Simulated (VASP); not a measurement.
# BH3W12C12 in VASP: notebook

The runs below take BH3W12C12 through single point, with LDA.

Program: VASP 6.6.1. These are calculated values, not measurements. Logs are shortened: lines on timing, memory, paths and dates and some standing lists are left out, and cuts for length are marked.

### Step 1. The cell of the first run

The cell holds a slab with vacuum, 28 atoms: a = 5.796 Å, b = 5.796 Å, c = 19.072 Å, α = 90.00°, β = 90.00°, γ = 120.00°.

### Step 2. Single point, LDA

INCAR

```
SYSTEM = BH3W12C12
PREC     = Accurate       ! precision mode
ENCUT    = 520            ! plane-wave cutoff, eV
EDIFF    = 1E-6           ! SCF threshold, eV
ISMEAR   = -1             ! smearing method
SIGMA    = 0.05           ! smearing width, eV
LREAL    = Auto         
LASPH    = .TRUE.         ! aspherical terms in the spheres
NELM     = 80             ! most SCF steps
ALGO     = Normal         ! electronic algorithm
ISIF     = 2              ! what is computed and relaxed
LWAVE    = .FALSE.        ! write WAVECAR
LCHARG   = .FALSE.        ! write CHGCAR
NBANDS   = 131            ! bands
```

KPOINTS

```
regular mesh
0
G
  3 3 1
  0 0 0
```

POSCAR

```
BH3W12C12
1.0
    5.7958000000      0.0000000000      0.0000000000
   -2.8979000000      5.0193100000      0.0000000000
    0.0000000000      0.0000000000     19.0722500000
W C B H
12 12 1 3
Direct
    0.0000000000      0.0000000000      0.0524321986
   -0.0041158802      0.0011788473      0.1994587424
   -0.0140977049     -0.0104649842      0.3474403911
    0.0000000000      0.5000000000      0.0524321986
   -0.0047840114      0.4993453283      0.1989662992
   -0.0240001616      0.4986448337      0.3442605356
    0.5000000000      0.0000000000      0.0524321986
    0.4948566765     -0.0000274938      0.2001861867
    0.4882013486     -0.0004343226      0.3491692380
    0.5000000000      0.5000000000      0.0524321986
    0.4939805737      0.4998714963      0.1994942390
    0.4976444252      0.5101264915      0.3477029192
    0.3333333665      0.1666667331      0.1265949219
    0.3279543526      0.1665426124      0.2726848694
    0.3188662972      0.1803662256      0.4184003985
    0.3333333665      0.6666667331      0.1265949219
    0.3252636864      0.6698496407      0.2719066707
    0.2915928990      0.6533493648      0.4189010735
    0.8333333665      0.1666667331      0.1265949219
    0.8204694570      0.1624010073      0.2718475272
    0.8374349117      0.1754581805      0.4175453342
    0.8333333665      0.6666667331      0.1265949219
    0.8234460963      0.6671931002      0.2701813892
    0.8222812728      0.6653061875      0.4077008219
    0.1536379513      0.3385074841      0.4246207448
   -0.2532016011      0.1239311778      0.4699823041
    0.3701155420      0.1636432099      0.4729247991
    0.1870501796      0.7122369409      0.4583979342
```

Potentials or basis: VASP PAW LDA potentials, release 64 (W_sv, C, B, H).

Command:

```
cat potpaw_LDA.64/W_sv/POTCAR potpaw_LDA.64/C/POTCAR potpaw_LDA.64/B/POTCAR potpaw_LDA.64/H/POTCAR > POTCAR
mpirun -np 1 vasp_std > vasp.out
```

OUTCAR:

```text
SYSTEM = BH3W12C12
   PREC = Accurate
   ENCUT = 520
   EDIFF = 1E-6
   ISMEAR = -1
   LREAL = Auto
   LASPH = .TRUE.
   NELM = 80
   ISIF = 2

 ion  position               nearest neighbor table
   1  0.000  0.000  0.052-  22 2.19  13 2.19  19 2.19   2 2.80  10 2.90   4 2.90   4 2.90  10 2.90
                             7 2.90   7 2.90
   2  0.996  0.001  0.199-  23 2.15  19 2.15  14 2.17  22 2.18  20 2.18  13 2.19   1 2.80   3 2.82
                            11 2.89   5 2.89   8 2.90   8 2.90   5 2.91  11 2.91
   3  0.986  0.990  0.347-  24 1.99  21 2.15  15 2.16  23 2.19  20 2.23  14 2.23  25 2.29  12 2.80
                             6 2.82   2 2.82   9 2.88   9 2.91   6 2.98  12 2.99
   4  0.000  0.500  0.052-  19 2.19  16 2.19  22 2.19   5 2.79   7 2.90   1 2.90   1 2.90   7 2.90
                            10 2.90  10 2.90
   5  0.995  0.499  0.199-  22 2.15  17 2.16  19 2.17  23 2.18  16 2.19  20 2.19   6 2.77   4 2.79
                             2 2.89  11 2.89   8 2.90   8 2.90  11 2.91   2 2.91
   6  0.976  0.499  0.344-  24 2.01  18 2.13  23 2.14  21 2.15  20 2.18  17 2.23  25 2.29   5 2.77
                            12 2.81   3 2.82   9 2.86   9 2.94   3 2.98  12 2.99
   7  0.500  0.000  0.052-  16 2.19  19 2.19  13 2.19   8 2.82  10 2.90   4 2.90  10 2.90   4 2.90
                             1 2.90   1 2.90
   8  0.495  1.000  0.200-  20 2.13  17 2.15  13 2.16  14 2.17  16 2.18  19 2.20   7 2.82   9 2.84
                             2 2.90  11 2.90   5 2.90   5 2.90  11 2.90   2 2.90
   9  0.488  1.000  0.349-  21 2.18  18 2.19  14 2.20  15 2.20  17 2.22  20 2.23   8 2.84   6 2.86
                            12 2.86   3 2.88   3 2.91  12 2.93   6 2.94
  10  0.500  0.500  0.052-  13 2.19  22 2.19  16 2.19  11 2.81   1 2.90   7 2.90   7 2.90   1 2.90
                             4 2.90   4 2.90
  11  0.494  0.500  0.199-  23 2.13  16 2.15  13 2.18  14 2.18  17 2.19  22 2.20  10 2.81  12 2.83
                             2 2.89   5 2.89   8 2.90   8 2.90   5 2.91   2 2.91
  12  0.498  0.510  0.348-  24 1.99  15 2.14  23 2.20  17 2.21  18 2.22  14 2.24  25 2.27   3 2.80
                             6 2.81  11 2.83   9 2.86   9 2.93   6 2.99   3 2.99
  13  0.333  0.167  0.127-   8 2.16  11 2.18  10 2.19   1 2.19   7 2.19   2 2.19
  14  0.328  0.167  0.273-   8 2.17   2 2.17  11 2.18   9 2.20   3 2.23  12 2.24
  15  0.319  0.180  0.418-  27 1.10  25 1.63  12 2.14   3 2.16   9 2.20
  16  0.333  0.667  0.127-  11 2.15   8 2.18   5 2.19   7 2.19   4 2.19  10 2.19
  17  0.325  0.670  0.272-   8 2.15   5 2.16  11 2.19  12 2.21   9 2.22   6 2.23
  18  0.292  0.653  0.419-  28 1.12  25 1.59   6 2.13   9 2.19  12 2.22
  19  0.833  0.167  0.127-   2 2.15   5 2.17   4 2.19   7 2.19   1 2.19   8 2.20
  20  0.820  0.162  0.272-   8 2.13   6 2.18   2 2.18   5 2.19   9 2.23   3 2.23
  21  0.837  0.175  0.418-  26 1.10  25 1.59   6 2.15   3 2.15   9 2.18
  22  0.833  0.667  0.127-   5 2.15   2 2.18   1 2.19  10 2.19   4 2.19  11 2.20
  23  0.823  0.667  0.270-  11 2.13   6 2.14   2 2.15   5 2.18   3 2.19  12 2.20
  24  0.822  0.665  0.408-  12 1.99   3 1.99   6 2.01
  25  0.154  0.339  0.425-  18 1.59  21 1.59  15 1.63  12 2.27   6 2.29   3 2.29
  26  0.747  0.124  0.470-  21 1.10
  27  0.370  0.164  0.473-  15 1.10
  28  0.187  0.712  0.458-  18 1.12

  LATTYP: Found a hexagonal cell.
 ALAT       =     5.7958000000
 C/A-ratio  =     3.2907018876

  Lattice vectors:

 A1 = (   5.7958000000,   0.0000000000,   0.0000000000)
 A2 = (  -2.8979000000,   5.0193100000,   0.0000000000)
 A3 = (   0.0000000000,   0.0000000000,  19.0722500000)

Analysis of symmetry for initial positions (statically):
=====================================================================
 Subroutine PRICEL returns:
 Original cell was already a primitive cell.

 Routine SETGRP: Setting up the symmetry group for a
 hexagonal supercell.

 Subroutine GETGRP returns: Found  1 space group operations
 (whereof  1 operations were pure point group operations)
 out of a pool of 24 trial point group operations.

The static configuration has the point symmetry C_1 .

Analysis of symmetry for dynamics (positions and initial velocities):
=====================================================================
 Subroutine PRICEL returns:
 Original cell was already a primitive cell.

 Routine SETGRP: Setting up the symmetry group for a
 hexagonal supercell.

 Subroutine GETGRP returns: Found  1 space group operations
 (whereof  1 operations were pure point group operations)
 out of a pool of 24 trial point group operations.

The dynamic configuration has the point symmetry C_1 .

 Subroutine INISYM returns: Found  1 space group operations
 (whereof  1 operations are pure point group operations),
 and found     1 'primitive' translations

----------------------------------------------------------------------------------------

                                     Primitive cell

  volume of cell :     554.8292

  direct lattice vectors                    reciprocal lattice vectors
     5.795800000  0.000000000  0.000000000     0.172538735  0.099615286  0.000000000
    -2.897900000  5.019310000  0.000000000     0.000000000  0.199230572  0.000000000
     0.000000000  0.000000000 19.072250000     0.000000000  0.000000000  0.052432199

  length of vectors
[... 64 lines left out ...]

 KPOINTS: regular mesh

Automatic generation of k-mesh.
 Grid dimensions read from file:
 generate k-points for:    3    3    1

 Generating k-lattice:

  Cartesian coordinates                     Fractional coordinates (reciprocal lattice)
     0.057512912  0.033205095  0.000000000     0.333333333  0.000000000  0.000000000
     0.000000000  0.066410191  0.000000000     0.000000000  0.333333333  0.000000000
     0.000000000  0.000000000  0.052432199     0.000000000  0.000000000  1.000000000

  Length of vectors
     0.066410190  0.066410191  0.052432199

  Shift w.r.t. Gamma in fractional coordinates (k-lattice)
     0.000000000  0.000000000  0.000000000

 Subroutine IBZKPT returns following result:
 ===========================================

 Found      5 irreducible k-points:

 Following reciprocal coordinates:
            Coordinates               Weight
  0.000000  0.000000  0.000000      1.000000
  0.333333 -0.000000  0.000000      2.000000
  0.000000  0.333333  0.000000      2.000000
 -0.333333  0.333333  0.000000      2.000000
  0.333333  0.333333  0.000000      2.000000
   k-points           NKPTS =      5   k-points in BZ     NKDIM =      5   number of bands    NBANDS=    131
   number of dos      NEDOS =    301   number of ions     NIONS =     28
   total plane-waves  NPLWV = 331776
   dimension x,y,z NGX =    48 NGY =   48 NGZ =  144
   dimension x,y,z NGXF=    96 NGYF=   96 NGZF=  288
   ions per type =              12  12   1   3
   NGX,Y,Z   is equivalent  to a cutoff of  13.77, 13.77, 12.55 a.u.
   NGXF,Y,Z  is equivalent  to a cutoff of  27.54, 27.54, 25.10 a.u.
 SYSTEM =  BH3W12C12
   PREC   = accura    normal or accurate (medium, high low for compatibility)
   ISTART =      0    job   : 0-new  1-cont  2-samecut
   ICHARG =      2    charge: 1-file 2-atom 10-const
   ISPIN  =      1    spin polarized calculation?
   LNONCOLLINEAR =      F non collinear calculations
   LSORBIT =      F    spin-orbit coupling
   LASPH  =      T    aspherical Exc in radial PAW
   ENCUT  =  520.0 eV  38.22 Ry    6.18 a.u.  10.78 10.78 35.46*2*pi/ulx,y,z
   NELM   =     80;   NELMIN=  2; NELMDL= -5     # of ELM steps
   EDIFF  = 0.1E-05   stopping-criterion for ELM
   LREAL  =      T    real-space projection
   EDIFFG = 0.1E-04   stopping-criterion for IOM
   NSW    =      0    number of steps for IOM
   IBRION =     -1    ionic relax: 0-MD 1-quasi-New 2-CG
   NFREE  =      0    steps in history (QN), initial steepest desc. (CG)
   ISIF   =      2    stress and relaxation
   ISYM   =      2    0-nonsym 1-usesym 2-fastsym
   POTIM  = 0.5000    time-step for ionic-motion
   TEBEG  =    0.0;   TEEND  =   0.0 temperature during run
   PSTRESS=    0.0 pullay stress
   NELECT =     222.0000    total number of electrons
   NUPDOWN=      -1.0000    fix difference up-down
   EMIN   =  10.00;   EMAX   =-10.00  energy-range for DOS
   EFERMI =   0.00;   METHOD = LEGACY
   ISMEAR =    -1;   SIGMA  =   0.05  broadening in eV -4-tet -1-fermi 0-gaus
   EFERMI_NEDOS =   21; number of points for ismear=-14 and -15
   IALGO  =     38    algorithm
   IMIX   =      4    mixing-type and parameters
     AMIX     =   0.40;   BMIX     =  1.00
     AMIX_MAG =   1.60;   BMIX_MAG =  1.00
  volume/ion in A,a.u.               =      19.82       133.72
  Fermi-wavevector in a.u.,A,eV,Ry     =   1.206348  2.279668 19.800234  1.455276
  Thomas-Fermi vector in A             =   2.342018
   LORBIT       =      0    0 simple, 1 ext, 2 COOP (PROOUT), +10 PAW based schemes
   GGA     = CA    functional components
   LHFCALC =     F    Hartree Fock is set to
   AEXX    =    0.0000 exact exchange contribution
   IVDW    =     0    specifies the selected vdW correction
   LEPSILON=     F    determine dielectric tensor
   LRPA    =     F    only Hartree local field effects (RPA)
 non-spin polarized calculation
  energy-cutoff  :      520.00
  volume of cell :      554.83
 maximum number of plane-waves:     14967
 NGX is ok and might be reduce to    48

 number of electron     221.9999995 magnetization

 Free energy of the ion-electron system (eV)
  ---------------------------------------------------
  ext. energy  EPLUGINS =         0.00000000
  ---------------------------------------------------
  free energy    TOTEN  =      -300.43639328 eV

  energy without entropy =     -300.38333011  energy(sigma->0) =     -300.40986170

 E-fermi :   2.7077     XC(G=0):  -7.6005

 val. band max:        2.6485744502   @ k =   0.3333   0.3333   0.0000
 cond. band min:       2.7469301611   @ k =   0.3333  -0.0000   0.0000
 fundamental gap:      0.0983557108
 Fermi energy:         2.7077334162

 k-point     1 :       0.0000    0.0000    0.0000
  band No.  band energies     occupation
      1     -71.1559      2.00000
      2     -71.1473      2.00000
      3     -71.0982      2.00000
      4     -71.0893      2.00000
      5     -71.0816      2.00000
      6     -71.0640      2.00000
[... 619 lines left out ...]
    122       4.4923      0.00000
    123       4.6416      0.00000
 [bands above 123 left out]

------------------------ aborting loop because EDIFF is reached ----------------------------------------

  FORCE on cell =-STRESS in cart. coord.  units (eV):
  Direction    XX          YY          ZZ          XY          YZ          ZX
  --------------------------------------------------------------------------------------
  -------------------------------------------------------------------------------------
  Total      -10.4498794    -10.5101361     -2.2710429      1.0638858      0.0323562      6.5514382
  in kB      -30.1760590    -30.3500620     -6.5580779      3.0721770      0.0934348     18.9185519
  external PRESSURE =     -22.3613996 kB  Pullay stress =       0.0000000 kB

 VOLUME and BASIS-vectors are now :
 -----------------------------------------------------------------------------
  energy-cutoff  :      520.00
  volume of cell :      554.83
      direct lattice vectors                 reciprocal lattice vectors
     5.795800000  0.000000000  0.000000000     0.172538735  0.099615286  0.000000000
    -2.897900000  5.019310000  0.000000000     0.000000000  0.199230572  0.000000000
     0.000000000  0.000000000 19.072250000     0.000000000  0.000000000  0.052432199

 POSITION                                       TOTAL-FORCE (eV/Angst)
 -----------------------------------------------------------------------------------
      0.00000      0.00000      1.00000        -0.019875      0.030967      1.038270
      5.76853      0.00592      3.80413         0.003447      0.000787     -0.008632
      2.84652      4.96678      6.62647        -0.004018      0.023353     -0.015487
     -1.44895      2.50965      1.00000        -0.015910     -0.021352      0.971353
      4.32102      2.50637      3.79473         0.006875     -0.003945     -0.005574
      4.21168      2.50285      6.56582         0.007027     -0.012719     -0.000015
[... 20 lines left out ...]
      1.67089      0.82138      9.01974         0.021609     -0.043138      0.009597
     -0.97989      3.57494      8.74268         1.005377      0.136380      0.207107
 -----------------------------------------------------------------------------------
    total drift:                                0.001910      0.001529      0.054008

  FREE ENERGIE OF THE ION-ELECTRON SYSTEM (eV)
  ---------------------------------------------------
  free  energy   TOTEN  =      -300.4363932803 eV

  energy  without entropy=     -300.3833301130  energy(sigma->0) =     -300.40986170
```

Wall time 40 min (1 thread of Oxide Virtual Turin-like, shared host); peak memory 0.62 GiB.

What came out:

```yaml
Free_energy: -300.4364 eV
Largest_force: 1.232 eV/Å
Band_gap_on_the_k_mesh: zero (bands 111 and 112 overlap by 0.48 eV)
```

Forces in eV/Å, atoms in the order of the input:
```
W   -0.020  0.031  1.038
W    0.003  0.001 -0.009
W   -0.004  0.023 -0.015
W   -0.016 -0.021  0.971
W    0.007 -0.004 -0.006
W    0.007 -0.013  0.000
W   -0.056 -0.006  1.084
W    0.001  0.000 -0.011
W   -0.001  0.011  0.018
W   -0.077 -0.014  1.043
W   -0.003 -0.005 -0.008
W   -0.064 -0.017 -0.021
C   -0.220  0.014 -1.174
C    0.005 -0.003  0.007
C    0.018 -0.013  0.058
C   -0.170  0.002 -1.221
C   -0.005  0.005  0.017
C    0.027  0.011  0.118
C   -0.184 -0.033 -1.206
C    0.005 -0.002  0.016
C   -0.002  0.004  0.068
C   -0.241  0.038 -1.189
C   -0.007 -0.007  0.007
C   -0.036 -0.031  0.112
B    0.003 -0.040  0.031
H    0.002 -0.024  0.053
H    0.022 -0.043  0.010
H    1.005  0.136  0.207
```

Levels at points of the mesh, in eV from the Fermi level:
```tsv
k point	band 109	band 110	band 111	band 112	band 113	band 114
(0.00, 0.00, 0.00)	0.05	0.40	0.42	0.43	0.54	0.55
```

Caveat: the k points lie up to 0.42 Å⁻¹ apart; there is no dipole correction, which matters where the two faces differ; spin-orbit coupling is left out, which moves the levels of the heavy elements.

### Step 3. Single point, LDA

INCAR, as its differences from that of step 2:

```diff
@@ -13,2 +13,3 @@
 LCHARG   = .FALSE.        ! write CHGCAR
+GGA      = CA             ! functional
 NBANDS   = 131            ! bands
```

KPOINTS

```
Automatic mesh
0
G
  3 3 1
  0 0 0
```

POSCAR

```
BH3W12C12
1.0
    5.7958000000      0.0000000000      0.0000000000
   -2.8979000000      5.0193100000      0.0000000000
    0.0000000000      0.0000000000     19.0722500000
W C B H
12 12 1 3
Direct
    0.0000000000      0.0000000000      0.0524321986
   -0.0002392914      0.0018831274      0.1996786431
   -0.0030574056     -0.0055406022      0.3469047962
    0.0000000000      0.5000000000      0.0524321986
   -0.0008850030      0.5000571792      0.1991674291
   -0.0055084529      0.5015753161      0.3445171388
    0.5000000000      0.0000000000      0.0524321986
    0.4986990614      0.0003323166      0.2001866062
    0.4956855959     -0.0042870434      0.3500663529
    0.5000000000      0.5000000000      0.0524321986
    0.4987806716      0.5002408698      0.1997206412
    0.5156287387      0.5074464418      0.3478920421
    0.3333333665      0.1666667331      0.1265949219
    0.3339040452      0.1667569845      0.2729026727
    0.3246488958      0.1768936368      0.4190017958
    0.3333333665      0.6666667331      0.1265949219
    0.3335480714      0.6683715491      0.2715143730
    0.3227635686      0.6523293042      0.4131057951
    0.8333333665      0.1666667331      0.1265949219
    0.8270253177      0.1640313111      0.2717275099
    0.8463854522      0.1738278767      0.4170555126
    0.8333333665      0.6666667331      0.1265949219
    0.8339185797      0.6698458553      0.2703839872
    0.8481413509      0.6741107842      0.4129833135
    0.1702901012      0.3472391624      0.4249085976
   -0.2362296675      0.1380883030      0.4704972932
    0.3684619720      0.1558265977      0.4739210633
   -0.0015483148      0.6821202516      0.4536543932
```

Potentials or basis: VASP PAW LDA potentials, release 64 (W_sv, C, B, H).

Command:

```
cat potpaw_LDA.64/W_sv/POTCAR potpaw_LDA.64/C/POTCAR potpaw_LDA.64/B/POTCAR potpaw_LDA.64/H/POTCAR > POTCAR
mpirun -np 1 vasp_std > vasp.out
```

Run time: 31 min. Hardware: 1 thread of Oxide Virtual Turin-like, shared host; peak memory 0.61 GiB.

It converged, with:

```yaml
Free_energy: -300.8829 eV
Largest_force: 1.651 eV/Å
Band_gap_on_the_k_mesh: zero (bands 111 and 112 overlap by 0.58 eV)
```

Forces in eV/Å, atoms in the order of the input:
```
W   -0.010  0.015  1.061
W    0.038  0.011 -0.002
W    0.084  0.065 -0.025
W    0.001  0.000  1.030
W    0.037  0.005 -0.001
W    0.166  0.012 -0.008
W   -0.014 -0.023  1.124
W    0.033  0.003 -0.011
W    0.085 -0.010  0.050
W   -0.024 -0.011  1.101
W    0.044  0.000  0.000
W    0.181 -0.035  0.000
C   -0.023  0.041 -1.155
C    0.058  0.000  0.021
C    0.087 -0.039  0.077
C    0.003  0.024 -1.220
C    0.091 -0.012  0.004
C    0.314  0.011 -0.070
C   -0.082 -0.043 -1.194
C    0.046  0.004  0.011
C    0.094 -0.015  0.041
C   -0.064  0.050 -1.203
C    0.087  0.022  0.011
C    0.171  0.067  0.276
B    0.119  0.066  0.062
H    0.077  0.108  0.065
H    0.032 -0.068  0.066
H   -1.628 -0.248 -0.112
```

Levels at points of the mesh, in eV from the Fermi level:
```tsv
k point	band 109	band 110	band 111	band 112	band 113	band 114
(0.00, 0.00, 0.00)	0.03	0.52	0.54	0.55	0.68	0.69
```

Caveat: the k points lie up to 0.42 Å⁻¹ apart, too coarse for converged energies and pressures of a metal; there is no dipole correction, which matters where the two faces differ; spin-orbit coupling is left out, which moves the levels of the heavy elements.

The gap in the log of VASP goes by the Fermi energy; the results here count the filled bands.